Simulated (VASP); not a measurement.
# Cr (Im-3m) in VASP: a series of runs

The runs below take Cr through single point, with LDA.

Program: VASP 6.6.1. These are calculated values, not measurements. Logs are shortened: lines on timing, memory, paths and dates and some standing lists are left out, and cuts for length are marked.

## Step 1: The cell of the first run

Symmetry: Im-3m, No. 229, cubic system. Conventional cell: a = 2.788 Å, b = 2.788 Å, c = 2.788 Å, α = 90.00°, β = 90.00°, γ = 90.00°. Within 3.2 Å of Cr (site symmetry m-3m) lie 14 Cr at 2.41 to 2.79 Å.

## Step 2: Single point, LDA

INCAR

```
  PREC = Accurate
  ENCUT = 500
  EDIFF = 1E-6
  ISMEAR = 1
  SIGMA = 0.1
  LREAL = F
  LASPH = T
  NELM = 120
  ALGO = Normal
  ISIF = 2
  LWAVE = F
  LCHARG = F
  GGA = CA
  NBANDS = 12
  GGA_COMPAT = F
```

KPOINTS

```
regular mesh
0
Gamma
  16 16 16
```

POSCAR

```
Cr
1.0
   -1.3942485114      1.3942485114      1.3942485114
    1.3942485114     -1.3942485114      1.3942485114
    1.3942485114      1.3942485114     -1.3942485114
Cr
1
Direct
    0.0000000000      0.0000000000      0.0000000000
```

Potentials or basis: VASP PAW LDA potentials, release 64 (Cr_pv).

Command:

```console
$ cat potpaw_LDA.64/Cr_pv/POTCAR > POTCAR
$ mpirun -np 1 vasp_std > vasp.out
```

OUTCAR:

```text
PREC = Accurate
   ENCUT = 500
   EDIFF = 1E-6
   ISMEAR = 1
   LREAL = F
   LASPH = T
   NELM = 120
   ISIF = 2
   GGA = CA

 ion  position               nearest neighbor table
   1  0.000  0.000  0.000-

  LATTYP: Found a body centered cubic cell.
 ALAT       =     2.7884970228

  Lattice vectors:

 A1 = (  -1.3942485114,   1.3942485114,   1.3942485114)
 A2 = (   1.3942485114,  -1.3942485114,   1.3942485114)
 A3 = (   1.3942485114,   1.3942485114,  -1.3942485114)

Analysis of symmetry for initial positions (statically):
=====================================================================
 Subroutine PRICEL returns:
 Original cell was already a primitive cell.

 Routine SETGRP: Setting up the symmetry group for a
 body centered cubic supercell.

 Subroutine GETGRP returns: Found 48 space group operations
 (whereof 48 operations were pure point group operations)
 out of a pool of 48 trial point group operations.

The static configuration has the point symmetry O_h .

Analysis of symmetry for dynamics (positions and initial velocities):
=====================================================================
 Subroutine PRICEL returns:
 Original cell was already a primitive cell.

 Routine SETGRP: Setting up the symmetry group for a
 body centered cubic supercell.

 Subroutine GETGRP returns: Found 48 space group operations
 (whereof 48 operations were pure point group operations)
 out of a pool of 48 trial point group operations.

The dynamic configuration has the point symmetry O_h .

 Subroutine INISYM returns: Found 48 space group operations
 (whereof 48 operations are pure point group operations),
 and found     1 'primitive' translations

----------------------------------------------------------------------------------------

                                     Primitive cell

  volume of cell :      10.8413

  direct lattice vectors                    reciprocal lattice vectors
    -1.394248511  1.394248511  1.394248511     0.000000000  0.358616126  0.358616126
     1.394248511 -1.394248511  1.394248511     0.358616126  0.000000000  0.358616126
     1.394248511  1.394248511 -1.394248511     0.358616126  0.358616126  0.000000000

  length of vectors
     2.414909260  2.414909260  2.414909260     0.507159789  0.507159789  0.507159789

  position of ions in fractional coordinates (direct lattice)
     0.000000000  0.000000000  0.000000000

  ion indices of the primitive-cell ions
   primitive index   ion index
                 1           1

----------------------------------------------------------------------------------------

 KPOINTS: regular mesh

Automatic generation of k-mesh.
 Grid dimensions read from file:
 generate k-points for:   16   16   16

 Generating k-lattice:

  Cartesian coordinates                     Fractional coordinates (reciprocal lattice)
     0.000000000  0.022413508  0.022413508     0.062500000  0.000000000  0.000000000
     0.022413508  0.000000000  0.022413508     0.000000000  0.062500000  0.000000000
     0.022413508  0.022413508  0.000000000     0.000000000  0.000000000  0.062500000

  Length of vectors
     0.031697487  0.031697487  0.031697487

  Shift w.r.t. Gamma in fractional coordinates (k-lattice)
     0.000000000  0.000000000  0.000000000

 Subroutine IBZKPT returns following result:
 ===========================================

 Found    145 irreducible k-points:

 Following reciprocal coordinates:
            Coordinates               Weight
  0.000000  0.000000  0.000000      1.000000
  0.062500  0.000000  0.000000     12.000000
  0.125000  0.000000  0.000000     12.000000
  0.187500  0.000000  0.000000     12.000000
  0.250000  0.000000  0.000000     12.000000
  0.312500  0.000000  0.000000     12.000000
[... 16 lines left out ...]
  0.187500  0.187500  0.000000     24.000000
  0.250000  0.187500  0.000000     48.000000
 [... further k-points ...]
   k-points           NKPTS =    145   k-points in BZ     NKDIM =    145   number of bands    NBANDS=     12
   number of dos      NEDOS =    301   number of ions     NIONS =      1
   total plane-waves  NPLWV =   5832
   dimension x,y,z NGX =    18 NGY =   18 NGZ =   18
   dimension x,y,z NGXF=    36 NGYF=   36 NGZF=   36
   ions per type =               1
   NGX,Y,Z   is equivalent  to a cutoff of  12.39, 12.39, 12.39 a.u.
   NGXF,Y,Z  is equivalent  to a cutoff of  24.78, 24.78, 24.78 a.u.
 SYSTEM =  unknown system
   PREC   = accura    normal or accurate (medium, high low for compatibility)
   ISTART =      0    job   : 0-new  1-cont  2-samecut
   ICHARG =      2    charge: 1-file 2-atom 10-const
   ISPIN  =      1    spin polarized calculation?
   LNONCOLLINEAR =      F non collinear calculations
   LSORBIT =      F    spin-orbit coupling
   LASPH  =      T    aspherical Exc in radial PAW
   ENCUT  =  500.0 eV  36.75 Ry    6.06 a.u.   4.40  4.40  4.40*2*pi/ulx,y,z
   NELM   =    120;   NELMIN=  2; NELMDL= -5     # of ELM steps
   EDIFF  = 0.1E-05   stopping-criterion for ELM
   LREAL  =      F    real-space projection
   EDIFFG = 0.1E-04   stopping-criterion for IOM
   NSW    =      0    number of steps for IOM
   IBRION =     -1    ionic relax: 0-MD 1-quasi-New 2-CG
   NFREE  =      0    steps in history (QN), initial steepest desc. (CG)
   ISIF   =      2    stress and relaxation
   ISYM   =      2    0-nonsym 1-usesym 2-fastsym
   POTIM  = 0.5000    time-step for ionic-motion
   TEBEG  =    0.0;   TEEND  =   0.0 temperature during run
   PSTRESS=    0.0 pullay stress
   NELECT =      12.0000    total number of electrons
   NUPDOWN=      -1.0000    fix difference up-down
   EMIN   =  10.00;   EMAX   =-10.00  energy-range for DOS
   EFERMI =   0.00;   METHOD = LEGACY
   ISMEAR =     1;   SIGMA  =   0.10  broadening in eV -4-tet -1-fermi 0-gaus
   EFERMI_NEDOS =   21; number of points for ismear=-14 and -15
   IALGO  =     38    algorithm
   IMIX   =      4    mixing-type and parameters
     AMIX     =   0.40;   BMIX     =  1.00
     AMIX_MAG =   1.60;   BMIX_MAG =  1.00
  volume/ion in A,a.u.               =      10.84        73.16
  Fermi-wavevector in a.u.,A,eV,Ry     =   1.693460  3.200176 39.018901  2.867808
  Thomas-Fermi vector in A             =   2.774862
   LORBIT       =      0    0 simple, 1 ext, 2 COOP (PROOUT), +10 PAW based schemes
   GGA     = CA    functional components
   LHFCALC =     F    Hartree Fock is set to
   AEXX    =    0.0000 exact exchange contribution
   IVDW    =     0    specifies the selected vdW correction
   LEPSILON=     F    determine dielectric tensor
   LRPA    =     F    only Hartree local field effects (RPA)
 non-spin polarized calculation
 Methfessel and Paxton  Order N= 1 SIGMA  =   0.10
  energy-cutoff  :      500.00
  volume of cell :       10.84
 maximum number of plane-waves:       285
 NGX is ok and might be reduce to    18
   NGX =  9   NGY =  9   NGZ =  9

 number of electron      12.0000011 magnetization

 Free energy of the ion-electron system (eV)
  ---------------------------------------------------
  ext. energy  EPLUGINS =         0.00000000
  ---------------------------------------------------
  free energy    TOTEN  =       -10.62981244 eV

  energy without entropy =      -10.62907878  energy(sigma->0) =      -10.62956789

 E-fermi :  11.6876     XC(G=0): -14.3776

 val. band max:       11.6874133108   @ k =  -0.1875   0.1875   0.1250
 cond. band min:      11.6904011407   @ k =  -0.3125   0.3125   0.1875
 fundamental gap:      0.0029878299
 Fermi energy:        11.6876054729

 k-point     1 :       0.0000    0.0000    0.0000
  band No.  band energies     occupation
      1     -30.5147      2.00000
      2     -30.5147      2.00000
      3     -30.5147      2.00000
      4       3.7268      2.00000
      5      10.7232      2.00000
      6      10.7232      2.00000
      7      10.7232      2.00000
      8      12.9015     -0.00000
      9      12.9015     -0.00000
     10      17.1147      0.00000
     11      34.5536      0.00000
     12      34.5536      0.00000

 k-point     2 :       0.0625    0.0000    0.0000
  band No.  band energies     occupation
      1     -30.5613      2.00000
      2     -30.5288      2.00000
      3     -30.5153      2.00000
      4       3.9090      2.00000
      5      10.6497      2.00000
      6      10.7111      2.00000
      7      10.8510      2.00000
      8      12.8187     -0.00000
      9      12.9066     -0.00000
     10      17.1145      0.00000
     11      34.2096      0.00000
     12      34.5215      0.00000

 k-point     3 :       0.1250    0.0000    0.0000
  band No.  band energies     occupation
      1     -30.6919      2.00000
      2     -30.5684      2.00000
      3     -30.5164      2.00000
      4       4.4332      2.00000
      5      10.4454      2.00000
      6      10.6497      2.00000
      7      11.2240      2.00000
      8      12.6411     -0.00000
      9      12.9248     -0.00000
     10      17.1143      0.00000
     11      33.1909      0.00000
     12      34.2621      0.00000
[... 286 lines left out ...]
 k-point    23 :       0.1875    0.1875    0.0000
  band No.  band energies     occupation
      1     -31.2990      2.00000
      2     -30.7841      2.00000
      3     -30.5971      2.00000
      4       7.3093      2.00000
      5       9.5336      2.00000
      6       9.8714      2.00000
      7      12.4036     -0.00000
      8      13.3019     -0.00000
      9      14.1338      0.00000
     10      17.1142      0.00000
     11      28.2837      0.00000
     12      29.1254      0.00000

 k-point    24 :       0.2500    0.1875    0.0000
  band No.  band energies     occupation
      1     -31.4145      2.00000
      2     -30.8786      2.00000
      3     -30.6120      2.00000
      4       7.8049      2.00000
      5       9.2975      2.00000
      6      10.0149      2.00000
      7      12.5533     -0.00000
      8      13.4045     -0.00000
      9      15.2747      0.00000
     10      17.1141      0.00000
     11      26.2891      0.00000
     12      27.9202      0.00000

 [... further k-points ...]
[... 5 lines left out ...]
  --------------------------------------------------------------------------------------
  -------------------------------------------------------------------------------------
  Total       -0.0058027     -0.0058027     -0.0058027     -0.0000000      0.0000000      0.0000000
  in kB       -0.8575442     -0.8575442     -0.8575442     -0.0000000      0.0000000      0.0000000
  external PRESSURE =      -0.8575442 kB  Pullay stress =       0.0000000 kB

 VOLUME and BASIS-vectors are now :
 -----------------------------------------------------------------------------
  energy-cutoff  :      500.00
  volume of cell :       10.84
      direct lattice vectors                 reciprocal lattice vectors
    -1.394248511  1.394248511  1.394248511     0.000000000  0.358616126  0.358616126
     1.394248511 -1.394248511  1.394248511     0.358616126  0.000000000  0.358616126
     1.394248511  1.394248511 -1.394248511     0.358616126  0.358616126  0.000000000

 POSITION                                       TOTAL-FORCE (eV/Angst)
 -----------------------------------------------------------------------------------
      0.00000      0.00000      0.00000        -0.000000     -0.000000      0.000000
 -----------------------------------------------------------------------------------
    total drift:                                0.000000     -0.000000      0.000000

  FREE ENERGIE OF THE ION-ELECTRON SYSTEM (eV)
  ---------------------------------------------------
  free  energy   TOTEN  =       -10.6298124396 eV

  energy  without entropy=      -10.6290787826  energy(sigma->0) =      -10.62956789
```

Wall time 30 s (1 thread of AMD EPYC 7R13, shared host); peak memory 0.09 GiB.

Results:

| Item | Value |
| --- | --- |
| Free energy | -10.6298 eV |
| Pressure | -0.1 GPa |
| Band gap on the k mesh | zero (bands 6 and 7 overlap by 3.70 eV) |

Caveat: an empty level that is flat over the whole mesh can mark a ghost state of the potentials, or a narrow d or f band; the run has no spin polarisation. Spin polarisation is off, so any magnetic state and its effect on volume and gap are missing.

## Step 3: Single point, LDA

INCAR

```
  ALGO = Normal
  EDIFF = 1E-6
  ENCUT = 500
  GGA = CA
  GGA_COMPAT = F
  ISIF = 2
  ISMEAR = 1
  LASPH = T
  LCHARG = F
  LREAL = F
  LWAVE = F
  NBANDS = 12
  NELM = 120
  PREC = Accurate
  SIGMA = 0.6
```

KPOINTS

```
k-points
0
Gamma
  16 16 16
```

POSCAR is that of step 2.

Potentials or basis: VASP PAW LDA potentials, release 64 (Cr_pv).

Command:

```console
$ cat potpaw_LDA.64/Cr_pv/POTCAR > POTCAR
$ mpirun -np 1 vasp_std > vasp.out
```

OUTCAR:

```text
EDIFF = 1E-6
   ENCUT = 500
   GGA = CA
   ISIF = 2
   ISMEAR = 1
   LASPH = T
   LREAL = F
   NELM = 120
   PREC = Accurate

 ion  position               nearest neighbor table
   1  0.000  0.000  0.000-

  LATTYP: Found a body centered cubic cell.
 ALAT       =     2.7884970228

  Lattice vectors:

 A1 = (  -1.3942485114,   1.3942485114,   1.3942485114)
 A2 = (   1.3942485114,  -1.3942485114,   1.3942485114)
 A3 = (   1.3942485114,   1.3942485114,  -1.3942485114)

Analysis of symmetry for initial positions (statically):
=====================================================================
 Subroutine PRICEL returns:
 Original cell was already a primitive cell.

 Routine SETGRP: Setting up the symmetry group for a
 body centered cubic supercell.

 Subroutine GETGRP returns: Found 48 space group operations
 (whereof 48 operations were pure point group operations)
 out of a pool of 48 trial point group operations.

The static configuration has the point symmetry O_h .

Analysis of symmetry for dynamics (positions and initial velocities):
=====================================================================
 Subroutine PRICEL returns:
 Original cell was already a primitive cell.

 Routine SETGRP: Setting up the symmetry group for a
 body centered cubic supercell.

 Subroutine GETGRP returns: Found 48 space group operations
 (whereof 48 operations were pure point group operations)
 out of a pool of 48 trial point group operations.

The dynamic configuration has the point symmetry O_h .

 Subroutine INISYM returns: Found 48 space group operations
 (whereof 48 operations are pure point group operations),
 and found     1 'primitive' translations

----------------------------------------------------------------------------------------

                                     Primitive cell

  volume of cell :      10.8413

[... 107 lines left out ...]
  volume/ion in A,a.u.               =      10.84        73.16
  Fermi-wavevector in a.u.,A,eV,Ry     =   1.693460  3.200176 39.018901  2.867808
  Thomas-Fermi vector in A             =   2.774862
   LORBIT       =      0    0 simple, 1 ext, 2 COOP (PROOUT), +10 PAW based schemes
   GGA     = CA    functional components
   LHFCALC =     F    Hartree Fock is set to
   AEXX    =    0.0000 exact exchange contribution
   IVDW    =     0    specifies the selected vdW correction
   LEPSILON=     F    determine dielectric tensor
   LRPA    =     F    only Hartree local field effects (RPA)
 non-spin polarized calculation
 Methfessel and Paxton  Order N= 1 SIGMA  =   0.60
  energy-cutoff  :      500.00
  volume of cell :       10.84
 maximum number of plane-waves:       285
 NGX is ok and might be reduce to    18
   NGX =  9   NGY =  9   NGZ =  9

 number of electron      12.0000011 magnetization

 Free energy of the ion-electron system (eV)
  ---------------------------------------------------
  ext. energy  EPLUGINS =         0.00000000
  ---------------------------------------------------
  free energy    TOTEN  =       -10.62121283 eV

  energy without entropy =      -10.65084869  energy(sigma->0) =      -10.63109145

 E-fermi :  11.7383     XC(G=0): -14.3779

 val. band max:       11.6896156645   @ k =  -0.2500   0.2500   0.1250
 cond. band min:      11.7446201671   @ k =   0.3750   0.0625   0.0625
 fundamental gap:      0.0550045026
 Fermi energy:        11.7382822077

 k-point     1 :       0.0000    0.0000    0.0000
  band No.  band energies     occupation
      1     -30.5203      2.00000
      2     -30.5203      2.00000
      3     -30.5203      2.00000
      4       3.7266      2.00000
      5      10.7195      2.03728
      6      10.7195      2.03728
      7      10.7195      2.03728
      8      12.8966     -0.01989
      9      12.8966     -0.01989
     10      17.1080     -0.00000
     11      34.5540      0.00000
     12      34.5540      0.00000
[... 331 lines left out ...]
 k-point    24 :       0.2500    0.1875    0.0000
  band No.  band energies     occupation
      1     -31.4198      2.00000
      2     -30.8841      2.00000
      3     -30.6176      2.00000
      4       7.8033      2.00000
      5       9.2945      2.00000
      6      10.0123      2.00037
      7      12.5487     -0.06682
      8      13.3995     -0.00064
      9      15.2707     -0.00000
     10      17.1074     -0.00000
     11      26.2869      0.00000
     12      27.9188      0.00000

 [... further k-points ...]
[... 5 lines left out ...]
  --------------------------------------------------------------------------------------
  -------------------------------------------------------------------------------------
  Total       -0.0375283     -0.0375283     -0.0375283      0.0000000      0.0000000      0.0000000
  in kB       -5.5461136     -5.5461136     -5.5461136      0.0000000      0.0000000      0.0000000
  external PRESSURE =      -5.5461136 kB  Pullay stress =       0.0000000 kB

 VOLUME and BASIS-vectors are now :
 -----------------------------------------------------------------------------
  energy-cutoff  :      500.00
  volume of cell :       10.84
      direct lattice vectors                 reciprocal lattice vectors
    -1.394248511  1.394248511  1.394248511     0.000000000  0.358616126  0.358616126
     1.394248511 -1.394248511  1.394248511     0.358616126  0.000000000  0.358616126
     1.394248511  1.394248511 -1.394248511     0.358616126  0.358616126  0.000000000

 POSITION                                       TOTAL-FORCE (eV/Angst)
 -----------------------------------------------------------------------------------
      0.00000      0.00000      0.00000         0.000000     -0.000000     -0.000000
 -----------------------------------------------------------------------------------
    total drift:                                0.000000     -0.000000      0.000000

  FREE ENERGIE OF THE ION-ELECTRON SYSTEM (eV)
  ---------------------------------------------------
  free  energy   TOTEN  =       -10.6212128254 eV

  energy  without entropy=      -10.6508486900  energy(sigma->0) =      -10.63109145
```

stdout:

```text
POSCAR found type information on POSCAR Cr
 POSCAR found :  1 types and       1 ions
 scaLAPACK will be used
 LDA part: xc-table for (Slater(with rela. corr.)+CA(PZ))
 , standard interpolation
 POSCAR, INCAR and KPOINTS ok, starting setup
 FFT: planning ... GRIDC
 FFT: planning ... GRID_SOFT
 FFT: planning ... GRID
 WAVECAR not read
 entering main loop
```

Wall time 30 s (1 thread of AMD EPYC 7R13, shared host); peak memory 0.09 GiB.

What came out:

| Quantity | Value |
| --- | --- |
| Free energy | -10.6212 eV |
| Pressure | -0.6 GPa |
| Band gap on the k mesh | zero (bands 6 and 7 overlap by 3.70 eV) |

Caveat: so wide a smearing shifts energies and pressures; an empty level that is flat over the whole mesh can mark a ghost state of the potentials, or a narrow d or f band; the run has no spin polarisation. Spin polarisation is off, so any magnetic state and its effect on volume and gap are missing.

[end of part 1 of 2]
